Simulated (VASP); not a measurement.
# GeSe in VASP: single point with PBE+D3(BJ)

Aim: the single point of GeSe with PBE+D3(BJ).

Program: VASP 6.6.1. These are calculated values, not measurements. Logs are shortened: lines on timing, memory, paths and dates and some standing lists are left out, and cuts for length are marked.

### Step 1. The cell of the first run

The cell holds a slab with vacuum, 8 atoms: a = 3.963 Å, b = 4.233 Å, c = 22.702 Å, α = 90.00°, β = 90.00°, γ = 90.00°.

### Step 2. Single point, PBE+D3(BJ)

Input file INCAR:

```
PREC = Accurate ; ENCUT = 410
EDIFF = 1E-6 ; ISMEAR = -4
SIGMA = 0.05 ; LREAL = False
LASPH = True ; NELM = 120
ALGO = Normal ; ISIF = 2
LWAVE = False ; LCHARG = False
LDIPOL = True ; IDIPOL = 3
DIPOL = 0.5 0.5 0.395 ; GGA = PE
IVDW = 12 ; NBANDS = 50
GGA_COMPAT = False ; NELMDL = -8
```

Input file KPOINTS:

```
regular mesh
0
Gamma
  7 6 1
```

Input file POSCAR:

```
GeSe
1.0
    3.9628572741      0.0000000000      0.0000000000
    0.0000000000      4.2334888656      0.0000000000
    0.0000000000      0.0000000000     22.7020379072
Ge Se
4 4
Direct
    0.7500000000      0.5989649146      0.2021365043
    0.2500000000      0.0989649146      0.3088757230
    1.5000000000      1.5989649146      0.4801300033
    1.0000000000      1.0989649146      0.5868692220
    0.2500000000      0.0174857244      0.1982200901
    0.7500000000      0.5174857244      0.3127921371
    1.0000000000      1.0174857244      0.4762135892
    1.5000000000      1.5174857244      0.5907856362
```

Potentials or basis: VASP PAW PBE potentials, release 64 (Ge_d, Se).

The run is started by

```console
cat potpaw_PBE.64/Ge_d/POTCAR potpaw_PBE.64/Se/POTCAR > POTCAR
mpirun -np 1 vasp_std > vasp.out
```

OUTCAR:

```text
PREC = Accurate
   ENCUT = 410
   EDIFF = 1E-6
   ISMEAR = -4
   LREAL = False
   LASPH = True
   NELM = 120
   ISIF = 2
   GGA = PE
   IVDW = 12
   NELMDL = -8
 IVDW          = 12

 ion  position               nearest neighbor table
   1  0.750  0.599  0.202-   6 2.54   5 2.66   5 2.66
   2  0.250  0.099  0.309-   5 2.54   6 2.66   6 2.66
   3  0.500  0.599  0.480-   8 2.54   7 2.66   7 2.66
   4  0.000  0.099  0.587-   7 2.54   8 2.66   8 2.66
   5  0.250  0.017  0.198-   2 2.54   1 2.66   1 2.66
   6  0.750  0.517  0.313-   1 2.54   2 2.66   2 2.66
   7  0.000  0.017  0.476-   4 2.54   3 2.66   3 2.66
   8  0.500  0.517  0.591-   3 2.54   4 2.66   4 2.66

  LATTYP: Found a simple orthorhombic cell.
 ALAT       =     3.9628572741
 B/A-ratio  =     1.0682920360
 C/A-ratio  =     5.7287044011

  Lattice vectors:

 A1 = (   3.9628572741,   0.0000000000,   0.0000000000)
 A2 = (   0.0000000000,   4.2334888656,   0.0000000000)
 A3 = (   0.0000000000,   0.0000000000,  22.7020379072)

Analysis of symmetry for initial positions (statically):
=====================================================================
 Subroutine PRICEL returns:
 Original cell was already a primitive cell.

 Routine SETGRP: Setting up the symmetry group for a
 simple orthorhombic supercell.

 Subroutine GETGRP returns: Found  2 space group operations
 (whereof  1 operations were pure point group operations)
 out of a pool of  8 trial point group operations.

The static configuration has the point symmetry C_1 .
 The point group associated with its full space group is C_2 .

Analysis of symmetry for dynamics (positions and initial velocities):
=====================================================================
 Subroutine PRICEL returns:
 Original cell was already a primitive cell.

 Routine SETGRP: Setting up the symmetry group for a
 simple orthorhombic supercell.

 Subroutine GETGRP returns: Found  2 space group operations
 (whereof  1 operations were pure point group operations)
 out of a pool of  8 trial point group operations.

The dynamic configuration has the point symmetry C_1 .
 The point group associated with its full space group is C_2 .

 Subroutine INISYM returns: Found  2 space group operations
 (whereof  1 operations are pure point group operations),
 and found     1 'primitive' translations

----------------------------------------------------------------------------------------

                                     Primitive cell

[... 109 lines left out ...]
   EFERMI =   0.00;   METHOD = LEGACY
   ISMEAR =    -4;   SIGMA  =   0.05  broadening in eV -4-tet -1-fermi 0-gaus
   EFERMI_NEDOS =   21; number of points for ismear=-14 and -15
   IALGO  =     38    algorithm
   IMIX   =      4    mixing-type and parameters
     AMIX     =   0.40;   BMIX     =  1.00
     AMIX_MAG =   1.60;   BMIX_MAG =  1.00
  volume/ion in A,a.u.               =      47.61       321.28
  Fermi-wavevector in a.u.,A,eV,Ry     =   0.973153  1.838992 12.885070  0.947026
  Thomas-Fermi vector in A             =   2.103509
   LORBIT       =      0    0 simple, 1 ext, 2 COOP (PROOUT), +10 PAW based schemes
   GGA     = PE    functional components
   LHFCALC =     F    Hartree Fock is set to
   AEXX    =    0.0000 exact exchange contribution
   IVDW    =    12    specifies the selected vdW correction
   LEPSILON=     F    determine dielectric tensor
   LRPA    =     F    only Hartree local field effects (RPA)
 non-spin polarized calculation
 Fermi weights with tetrahedron method witout Bloechl corrections
  energy-cutoff  :      410.00
  volume of cell :      380.87
 maximum number of plane-waves:      7222
 NGX is ok and might be reduce to    28
   NGX = 13   NGY = 13   NGZ = 75

 dipolmoment           0.000000      0.000000     -0.000001 electrons x Angstroem

 number of electron      79.9999943 magnetization

 dipolmoment           0.000000      0.000000      0.000006 electrons x Angstroem

 Free energy of the ion-electron system (eV)
  ---------------------------------------------------
  ext. energy  EPLUGINS =         0.00000000
  ---------------------------------------------------
  free energy    TOTEN  =       -33.73637912 eV

  energy without entropy =      -33.73637912  energy(sigma->0) =      -33.73637912

 E-fermi :  -0.3340     XC(G=0):  -5.4391

 val. band max:       -0.3710310881   @ k =   0.0000   0.3333   0.0000
 cond. band min:       0.8752490147   @ k =   0.4286   0.0000   0.0000
 fundamental gap:      1.2462801028
 Fermi energy:        -0.3339680460

 k-point     1 :       0.0000    0.0000    0.0000
  band No.  band energies     occupation
      1     -24.8034      2.00000
      2     -24.8033      2.00000
      3     -24.8029      2.00000
      4     -24.8028      2.00000
      5     -24.7976      2.00000
      6     -24.7975      2.00000
[... 837 lines left out ...]
     49       5.1323      0.00000
     50       5.1757      0.00000

------------------------ aborting loop because EDIFF is reached ----------------------------------------

 vacuum level on the upper side and lower side of the slab       (xc-potential included)        -0.147        -0.149

 Edisp (eV)   -2.20297

 E8    (eV) :    -0.9744

  FORCE on cell =-STRESS in cart. coord.  units (eV):
  Direction    XX          YY          ZZ          XY          YZ          ZX
  --------------------------------------------------------------------------------------
  -------------------------------------------------------------------------------------
  Total      -0.20920    -0.12944    -0.88475     0.00000     0.00000     0.05770
  in kB      -0.88005    -0.54449    -3.72184     0.00000     0.00000     0.24271
  external pressure =       -1.72 kB  Pullay stress =        0.00 kB

 VOLUME and BASIS-vectors are now :
 -----------------------------------------------------------------------------
  energy-cutoff  :      410.00
  volume of cell :      380.87
      direct lattice vectors                 reciprocal lattice vectors
     3.962857274  0.000000000  0.000000000     0.252343178  0.000000000  0.000000000
     0.000000000  4.233488866  0.000000000     0.000000000  0.236211794  0.000000000
     0.000000000  0.000000000 22.702037907     0.000000000  0.000000000  0.044048909

 POSITION                                       TOTAL-FORCE (eV/Angst)
 -----------------------------------------------------------------------------------
      2.97214      2.53571      4.58891         0.002723      0.010373     -0.017555
      0.99071      0.41897      7.01211        -0.011501     -0.014248      0.187018
      1.98143      2.53571     10.89993         0.011501     -0.014248     -0.187018
      0.00000      0.41897     13.32313        -0.002723      0.010373      0.017555
      0.99071      0.07403      4.50000        -0.004859     -0.007258     -0.051620
      2.97214      2.19077      7.10102         0.001668      0.011133      0.134310
      0.00000      0.07403     10.81102        -0.001668      0.011133     -0.134310
      1.98143      2.19077     13.41204         0.004859     -0.007258      0.051620
 -----------------------------------------------------------------------------------
    total drift:                                0.000001      0.001639     -0.000137

  FREE ENERGIE OF THE ION-ELECTRON SYSTEM (eV)
  ---------------------------------------------------
  free  energy   TOTEN  =       -35.9393527359 eV

  energy  without entropy=      -35.9393527359  energy(sigma->0) =      -35.93935274

 vacuum level on the upper side and lower side of the slab         4.180         4.179
```

OSZICAR:

```text
N       E                     dE             d eps       ncg     rms          rms(c)
DAV:   1     0.760636239388E+03    0.76064E+03   -0.33568E+04  2066   0.216E+03
DAV:   2     0.100210727600E+03   -0.66043E+03   -0.63407E+03  1752   0.595E+02
DAV:   3    -0.254861828842E+02   -0.12570E+03   -0.12202E+03  2196   0.182E+02
[... 16 lines left out ...]
DAV:  20    -0.337363232552E+02   -0.19353E-03   -0.14075E-05  1306   0.111E-02    0.128E-03
DAV:  21    -0.337363594340E+02   -0.36179E-04   -0.28082E-06  1466   0.482E-03    0.807E-04
DAV:  22    -0.337363772832E+02   -0.17849E-04   -0.16853E-06  1362   0.540E-03    0.266E-04
DAV:  23    -0.337363787431E+02   -0.14599E-05   -0.71919E-08  1174   0.232E-03    0.103E-04
DAV:  24    -0.337363791161E+02   -0.37300E-06   -0.39184E-08  1092   0.119E-03
   1 F= -.35939353E+02 E0= -.35939353E+02  d E =0.000000E+00
```

Run time: 5.8 min. Hardware: 1 thread of Oxide Virtual Turin-like, shared host; peak memory 0.4 GiB.

What came out:

```yaml
Free_energy: -35.9394 eV
Largest_force: 0.188 eV/Å
Band_gap_on_the_k_mesh: 1.25 eV (least direct gap 1.53 eV)
Dispersion_energy_per_atom: -0.275 eV
```

Forces on the atoms (eV/Å):
```
Ge   0.003  0.010 -0.018
Ge  -0.012 -0.014  0.187
Ge   0.012 -0.014 -0.187
Ge  -0.003  0.010  0.018
Se  -0.005 -0.007 -0.052
Se   0.002  0.011  0.134
Se  -0.002  0.011 -0.134
Se   0.005 -0.007  0.052
```

Levels at points of the mesh, in eV from the valence-band top:
| k point | band 36 | band 37 | band 38 | band 39 | band 40 | band 41 | band 42 | band 43 | band 44 | band 45 |
| --- | --- | --- | --- | --- | --- | --- | --- | --- | --- | --- |
| (0.00, 0.00, 0.00) | -1.74 | -1.74 | -1.73 | -0.63 | -0.63 | 1.50 | 2.35 | 2.94 | 2.98 | 3.62 |
| (0.00, 0.50, 0.00) | -1.82 | -0.31 | -0.31 | -0.29 | -0.29 | 1.68 | 1.68 | 1.73 | 1.73 | 2.34 |
